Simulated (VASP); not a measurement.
**Mn4Cr4F19 (a cell with a defect): single point with LDA**

Mn4Cr4F19 (a cell with a defect):

```
Mn Cr F
1.0
    -8.75772    0.00000    0.00000
     0.00000   -6.41682    0.00000
    -3.23641    0.00000    6.79748
Mn Cr F
4 4 19
Direct
  0.00868 0.45276 0.23682
  0.98314 0.49428 0.77351
  0.49757 0.99239 0.22848
  0.50573 0.03625 0.72080
  0.49163 0.44740 0.06886
  0.49665 0.51296 0.51441
  0.01631 0.00521 0.99988
  0.99276 0.99222 0.50410
  0.98649 0.00505 0.24500
  0.05179 0.90087 0.74417
  0.00752 0.31054 0.97742
  0.99417 0.31456 0.48450
  0.02177 0.70108 0.00344
  0.00274 0.71743 0.52636
  0.71409 0.50682 0.93816
  0.26159 0.48139 0.65848
  0.25110 0.48770 0.13580
  0.74751 0.48071 0.31557
  0.49221 0.64814 0.28780
  0.47696 0.09406 0.01167
  0.49031 0.72425 0.65563
  0.50025 0.35888 0.72300
  0.52740 0.07898 0.45732
  0.24475 0.00489 0.88162
  0.75930 0.96104 0.64146
  0.78180 0.95430 0.06467
  0.20955 0.03481 0.37601
```

```
Program             : VASP 6.6.1
Task                : single point
Functional          : LDA
Potentials or basis : VASP PAW LDA potentials, release 64 (Mn_pv, Cr_pv, F)
Cutoff              : 520 eV
k mesh              : 2 × 2 × 2
Occupations         : fermi-dirac, width 0.05 eV
Spin                : collinear spin, ferromagnetic start
Starting moments    : [3.5, 3.5, 3.5, 3.5, 1.5, 1.5, 1.5, 1.5, 0.0, 0.0, 0.0, 0.0, 0.0, 0.0, 0.0, 0.0, 0.0, 0.0, 0.0, 0.0, 0.0, 0.0, 0.0, 0.0, 0.0, 0.0, 0.0] μB
```

The pressure is -3.1 GPa and the largest force is 5.064 eV/Å. The band gap on the k mesh is 0.34 eV. The net moment is 33.00 μB per cell, the site moments are Mn +4.48, +4.55, +4.47, +4.42; Cr +3.63, +2.89, +2.75, +2.83; F +0.06, -0.02, +0.07, +0.05, +0.04, +0.03, +0.09, +0.10 (each value once) μB and the valence electrons inside the program's atomic spheres are Mn 11.24, 11.13, 11.32, 11.30; Cr 10.52, 10.73, 10.78, 10.76; F 6.11, 6.05, 6.08, 6.07, 6.03, 6.06, 6.09, 6.04 (each value once).

Forces in eV/Å, atoms in the order of the input:
```
Mn   1.154 -0.869 -0.113
Mn  -0.478 -1.515 -0.372
Mn  -1.168  1.179  1.082
Mn  -0.184  0.413  0.741
Cr   1.648 -0.295  0.340
Cr  -0.006  2.578 -1.573
Cr   2.623  2.631 -3.441
Cr   0.496 -0.809  1.544
F   -0.726 -0.460  3.104
F    0.953 -2.047 -0.554
F    0.025  0.753  0.253
F    0.137  0.534  0.847
F   -0.282  0.511  0.911
F    0.451  2.492 -0.771
F   -1.534  0.231 -1.056
F    0.722 -0.022 -0.548
F   -0.827  0.293  0.027
F    0.072  0.068  1.115
F    0.779 -0.093 -0.616
F    0.322 -1.071 -1.119
F   -0.837 -2.732  1.273
F   -0.779  0.595  0.461
F    0.502 -0.493 -0.774
F   -1.625 -0.509 -0.283
F    0.911 -0.524  0.396
F    0.545 -0.784  0.639
F   -2.891 -0.055 -1.514
```

Stress tensor (GPa, compression positive):
```
-5.09  0.46 -1.80
 0.46 -2.33 -0.16
-1.80 -0.16 -2.00
```

Levels at points of the mesh, in eV from the valence-band top:
Spin up:
```csv
k point,band 129,band 130,band 131,band 132
"(0.00, 0.00, 0.00)",-0.40,-0.22,-0.19,-0.17
"(0.50, 0.00, 0.00)",-0.36,-0.29,-0.28,-0.17
"(0.00, 0.50, 0.00)",-0.40,-0.23,-0.20,-0.09
"(0.50, 0.50, 0.00)",-0.40,-0.31,-0.20,-0.19
"(0.00, 0.00, 0.50)",-0.30,-0.26,-0.22,-0.17
"(0.50, 0.00, 0.50)",-0.34,-0.25,-0.21,-0.16
"(0.00, 0.50, 0.50)",-0.36,-0.29,-0.19,-0.13
"(0.50, 0.50, 0.50)",-0.35,-0.27,-0.19,-0.14
```
Spin down:
```tsv
k point	band 96	band 97	band 98	band 99	band 100	band 101	band 102	band 103	band 104	band 105
(0.00, 0.00, 0.00)	-3.79	-3.63	-3.57	-3.30	-3.28	0.50	1.04	1.09	1.23	1.30
(0.50, 0.00, 0.00)	-3.85	-3.64	-3.60	-3.32	-3.25	0.53	1.04	1.09	1.21	1.34
(0.00, 0.50, 0.00)	-3.89	-3.69	-3.59	-3.34	-3.29	0.87	1.10	1.22	1.25	1.31
(0.50, 0.50, 0.00)	-3.82	-3.70	-3.62	-3.34	-3.26	0.88	1.10	1.21	1.25	1.32
(0.00, 0.00, 0.50)	-3.83	-3.73	-3.57	-3.31	-3.28	0.50	1.01	1.07	1.22	1.31
(0.50, 0.00, 0.50)	-3.87	-3.73	-3.55	-3.32	-3.27	0.50	1.01	1.08	1.23	1.28
(0.00, 0.50, 0.50)	-3.88	-3.74	-3.58	-3.33	-3.29	0.89	1.09	1.22	1.27	1.28
(0.50, 0.50, 0.50)	-3.84	-3.76	-3.56	-3.35	-3.28	0.89	1.09	1.22	1.27	1.27
```

Wall time 5.1 min on 1 × NVIDIA H100 80GB with 1 thread of Intel Xeon 8481C (shared host), peak memory 1.6 GiB.

Caveat: the k points lie up to 0.49 Å⁻¹ apart; the atoms stand as in a frame of molecular dynamics; the run started ferromagnetic, and an antiferromagnetic order may lie lower in energy.
